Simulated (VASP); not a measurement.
# TiTe2 (P-3m1) in VASP: further runs

TiTe2 is run at these levels: PBE; tasks: single point.

Program: VASP 6.6.1. These are calculated values, not measurements. Logs are shortened: lines on timing, memory, paths and dates and some standing lists are left out, and cuts for length are marked.

### 1 The cell of the first run

The structure is trigonal, space group P-3m1 (No. 164). The conventional cell has a = 3.966 Å, b = 3.966 Å, c = 6.498 Å, α = 90.00°, β = 90.00°, γ = 120.00°. Ti (site symmetry -3m) has 6 Te at 2.86 Å within 3.8 Å. Te (site symmetry 3m) has 3 Ti at 2.86 Å and 12 Te at 3.84 to 4.11 Å within 4.2 Å.

### 2 Single point, PBE (strain +0.050 along x and y, +0.000 along z)

File INCAR:

```
SYSTEM = TiTe2
  PREC = Accurate
  ENCUT = 520
  EDIFF = 1E-7
  ISMEAR = 0
  SIGMA = 0.15
  LREAL = .FALSE.
  LASPH = .TRUE.
  NELM = 100
  ALGO = Normal
  ISIF = 2
  LWAVE = .FALSE.
  LCHARG = .TRUE.
  GGA = PE
  LELF = .TRUE.
  LVHAR = .TRUE.
  NBANDS = 19
```

File KPOINTS:

```
Automatic mesh
0
G
  12 12 8
  0 0 0
```

File POSCAR:

```
TiTe2
1.0
    3.9658509320      0.0000000000      0.0000000000
   -1.9829254660      3.4345276547      0.0000000000
    0.0000000000      0.0000000000      6.4980000000
Ti Te
1 2
Direct
    0.0000000000      0.0000000000      0.0000000000
    0.6666666667      0.3333333333      0.2628000000
    0.3333333333      0.6666666667      0.7372000000
```

Potentials or basis: VASP PAW PBE potentials, release 64 (Ti_sv, Te).

Launch:

```bash
$ cat potpaw_PBE.64/Ti_sv/POTCAR potpaw_PBE.64/Te/POTCAR > POTCAR
$ mpirun -np 1 vasp_std > vasp.out
```

OUTCAR:

```text
SYSTEM = TiTe2
   PREC = Accurate
   ENCUT = 520
   EDIFF = 1E-7
   ISMEAR = 0
   LREAL = .FALSE.
   LASPH = .TRUE.
   NELM = 100
   ISIF = 2
   GGA = PE

 ion  position               nearest neighbor table
   1  0.000  0.000  0.000-   2 2.86   3 2.86   3 2.86   2 2.86   2 2.86   3 2.86
   2  0.667  0.333  0.263-   1 2.86   1 2.86   1 2.86
   3  0.333  0.667  0.737-   1 2.86   1 2.86   1 2.86

  LATTYP: Found a hexagonal cell.
 ALAT       =     3.9658509320
 C/A-ratio  =     1.6384882113

  Lattice vectors:

 A1 = (   3.9658509320,   0.0000000000,   0.0000000000)
 A2 = (  -1.9829254660,   3.4345276547,   0.0000000000)
 A3 = (   0.0000000000,   0.0000000000,   6.4980000000)

Analysis of symmetry for initial positions (statically):
=====================================================================
 Subroutine PRICEL returns:
 Original cell was already a primitive cell.

 Routine SETGRP: Setting up the symmetry group for a
 hexagonal supercell.

 Subroutine GETGRP returns: Found 12 space group operations
 (whereof 12 operations were pure point group operations)
 out of a pool of 24 trial point group operations.

The static configuration has the point symmetry D_3d.

Analysis of symmetry for dynamics (positions and initial velocities):
=====================================================================
 Subroutine PRICEL returns:
 Original cell was already a primitive cell.

 Routine SETGRP: Setting up the symmetry group for a
 hexagonal supercell.

 Subroutine GETGRP returns: Found 12 space group operations
 (whereof 12 operations were pure point group operations)
 out of a pool of 24 trial point group operations.

The dynamic configuration has the point symmetry D_3d.

 Subroutine INISYM returns: Found 12 space group operations
 (whereof 12 operations are pure point group operations),
 and found     1 'primitive' translations

----------------------------------------------------------------------------------------

                                     Primitive cell

  volume of cell :      88.5081

  direct lattice vectors                    reciprocal lattice vectors
     3.965850932  0.000000000  0.000000000     0.252152695  0.145580426  0.000000000
    -1.982925466  3.434527655  0.000000000     0.000000000  0.291160853  0.000000000
     0.000000000  0.000000000  6.498000000     0.000000000  0.000000000  0.153893506

  length of vectors
     3.965850932  3.965850932  6.498000000     0.291160853  0.291160853  0.153893506

[... 81 lines left out ...]
   NELM   =    100;   NELMIN=  2; NELMDL= -5     # of ELM steps
   EDIFF  = 0.1E-06   stopping-criterion for ELM
   LREAL  =      F    real-space projection
   EDIFFG = 0.1E-05   stopping-criterion for IOM
   NSW    =      0    number of steps for IOM
   IBRION =     -1    ionic relax: 0-MD 1-quasi-New 2-CG
   NFREE  =      0    steps in history (QN), initial steepest desc. (CG)
   ISIF   =      2    stress and relaxation
   ISYM   =      2    0-nonsym 1-usesym 2-fastsym
   POTIM  = 0.5000    time-step for ionic-motion
   TEBEG  =    0.0;   TEEND  =   0.0 temperature during run
   PSTRESS=    0.0 pullay stress
   NELECT =      24.0000    total number of electrons
   NUPDOWN=      -1.0000    fix difference up-down
   EMIN   =  10.00;   EMAX   =-10.00  energy-range for DOS
   EFERMI =   0.00;   METHOD = LEGACY
   ISMEAR =     0;   SIGMA  =   0.15  broadening in eV -4-tet -1-fermi 0-gaus
   EFERMI_NEDOS =   21; number of points for ismear=-14 and -15
   IALGO  =     38    algorithm
   IMIX   =      4    mixing-type and parameters
     AMIX     =   0.40;   BMIX     =  1.00
     AMIX_MAG =   1.60;   BMIX_MAG =  1.00
  volume/ion in A,a.u.               =      29.50       199.09
  Fermi-wavevector in a.u.,A,eV,Ry     =   1.059622  2.002395 15.276598  1.122798
  Thomas-Fermi vector in A             =   2.194974
   LORBIT       =      0    0 simple, 1 ext, 2 COOP (PROOUT), +10 PAW based schemes
   GGA     = PE    functional components
   LHFCALC =     F    Hartree Fock is set to
   AEXX    =    0.0000 exact exchange contribution
   IVDW    =     0    specifies the selected vdW correction
   LEPSILON=     F    determine dielectric tensor
   LRPA    =     F    only Hartree local field effects (RPA)
 non-spin polarized calculation
 Gauss-broadening in eV      SIGMA  =   0.15
  energy-cutoff  :      520.00
  volume of cell :       88.51
 maximum number of plane-waves:      2430
 NGX is ok and might be reduce to    30

 number of electron      24.0000005 magnetization

 Free energy of the ion-electron system (eV)
  ---------------------------------------------------
  ext. energy  EPLUGINS =         0.00000000
  ---------------------------------------------------
  free energy    TOTEN  =       -16.09110445 eV

  energy without entropy =      -16.07432447  energy(sigma->0) =      -16.08271446

 E-fermi :   5.7528     XC(G=0):  -9.4238

 val. band max:        5.7515750692   @ k =   0.0000   0.0833   0.1250
 cond. band min:       5.7610184123   @ k =   0.0000   0.4167   0.3750
 fundamental gap:      0.0094433431
 Fermi energy:         5.7528117380

 k-point     1 :       0.0000    0.0000    0.0000
  band No.  band energies     occupation
      1     -52.0394      2.00000
      2     -28.2788      2.00000
      3     -28.2788      2.00000
      4     -28.2242      2.00000
      5      -6.1567      2.00000
      6      -4.7747      2.00000
[... 505 lines left out ...]
      6      -4.7431      2.00000
[... 11 lines left out ...]
     18      11.5088      0.00000
     19      12.0211      0.00000

 [... further k-points ...]

------------------------ aborting loop because EDIFF is reached ----------------------------------------

  FORCE on cell =-STRESS in cart. coord.  units (eV):
  Direction    XX          YY          ZZ          XY          YZ          ZX
  --------------------------------------------------------------------------------------
  -------------------------------------------------------------------------------------
  Total       -2.6770710     -2.6770710     -1.4551160      0.0000000      0.0000000     -0.0000000
  in kB      -48.4604403    -48.4604403    -26.3405653      0.0000000      0.0000000     -0.0000000
  external PRESSURE =     -41.0871487 kB  Pullay stress =       0.0000000 kB

 VOLUME and BASIS-vectors are now :
 -----------------------------------------------------------------------------
  energy-cutoff  :      520.00
  volume of cell :       88.51
      direct lattice vectors                 reciprocal lattice vectors
     3.965850932  0.000000000  0.000000000     0.252152695  0.145580426  0.000000000
    -1.982925466  3.434527655  0.000000000     0.000000000  0.291160853  0.000000000
     0.000000000  0.000000000  6.498000000     0.000000000  0.000000000  0.153893506

 POSITION                                       TOTAL-FORCE (eV/Angst)
 -----------------------------------------------------------------------------------
      0.00000      0.00000      0.00000        -0.000000      0.000000      0.000000
      1.98293      1.14484      1.70767        -0.000000     -0.000000     -0.527702
     -0.00000      2.28969      4.79033         0.000000      0.000000      0.527702
 -----------------------------------------------------------------------------------
    total drift:                               -0.000000      0.000000     -0.000000

  FREE ENERGIE OF THE ION-ELECTRON SYSTEM (eV)
  ---------------------------------------------------
  free  energy   TOTEN  =       -16.0911044529 eV

  energy  without entropy=      -16.0743244699  energy(sigma->0) =      -16.08271446
```

Run time: 2 min. Hardware: 1 thread of Intel Xeon 6975P-C (Granite Rapids), shared host; peak memory 0.35 GiB.

What came out:

| Item | Value |
| --- | --- |
| Free energy | -16.0911 eV |
| Pressure | -4.1 GPa |
| Largest force | 0.528 eV/Å |
| Band gap on the k mesh | zero (bands 12 and 13 overlap by 0.54 eV) |

Forces in eV/Å, atoms in the order of the input:
```
Ti   0.000  0.000  0.000
Te   0.000  0.000 -0.528
Te   0.000  0.000  0.528
```

Caveat: the cell differs from its parent crystal (strain +0.050 along x and y, +0.000 along z); the cell stands under tension; spin-orbit coupling is left out, which moves the levels of the heavy elements; this functional lacks dispersion, which binds layers or chains, so the pressure and a relaxed spacing across them are unreliable.

(Continued in part 2 of 3.)
